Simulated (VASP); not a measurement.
Input of a VASP 6.6.1 run:

File INCAR:

```
PREC = Accurate ; ENCUT = 500
EDIFF = 1E-7 ; ISMEAR = 0
SIGMA = 0.02 ; LREAL = False
LASPH = True ; NELM = 120
ALGO = Normal ; ISIF = 3
LWAVE = False ; LCHARG = False
GGA = RP ; IBRION = 2
NSW = 100 ; EDIFFG = -0.002
GGA_COMPAT = False ; NELMIN = 4
```

File KPOINTS:

```
regular mesh
0
Gamma
  6 6 6
```

POSCAR

```
CdTe
1.0
    0.0000000000      3.2821135600      3.2821135600
    3.2821135600      0.0000000000      3.2821135600
    3.2821135600      3.2821135600      0.0000000000
Cd Te
1 1
Direct
    0.0000000000      0.0000000000      0.0000000000
    0.7500000000      0.7500000000      0.7500000000
```

Potentials or basis: VASP PAW PBE potentials, release 64 (Cd, Te).

Command:

```bash
$ cat potpaw_PBE.64/Cd/POTCAR potpaw_PBE.64/Te/POTCAR > POTCAR
$ mpirun -np 1 vasp_std > vasp.out
```

Q: Predict the relaxed cell.

A: a = 4.754 Å, b = 4.754 Å, c = 4.754 Å, α = 60.00°, β = 60.00°, γ = 60.00°.

Q: Predict the band gap on the k mesh.

A: 0.59 eV.

Q: Estimate the space group after relaxing (to 0.1 Å).

A: F-43m (No. 216).

Final structure:
```cif
data_structure
_symmetry_space_group_name_H-M 'P 1'
_symmetry_Int_Tables_number 1
_cell_length_a 4.7538
_cell_length_b 4.7538
_cell_length_c 4.7538
_cell_angle_alpha 60.000
_cell_angle_beta 60.000
_cell_angle_gamma 60.000
_cell_volume 75.96
loop_
_atom_site_label
_atom_site_type_symbol
_atom_site_fract_x
_atom_site_fract_y
_atom_site_fract_z
_atom_site_occupancy
Cd1 Cd 0.00000 0.00000 0.00000 1
Te1 Te 0.75000 0.75000 0.75000 1
```

Caveat: semilocal functionals underestimate gaps, and a narrow one can read as zero; spin-orbit coupling is left out, which moves the levels of the heavy elements.

The RPBE cell relaxation behind this (2 atoms in its input) needed 68 s of wall time on one MPI rank of Intel Xeon 8481C. The host was shared with other jobs.
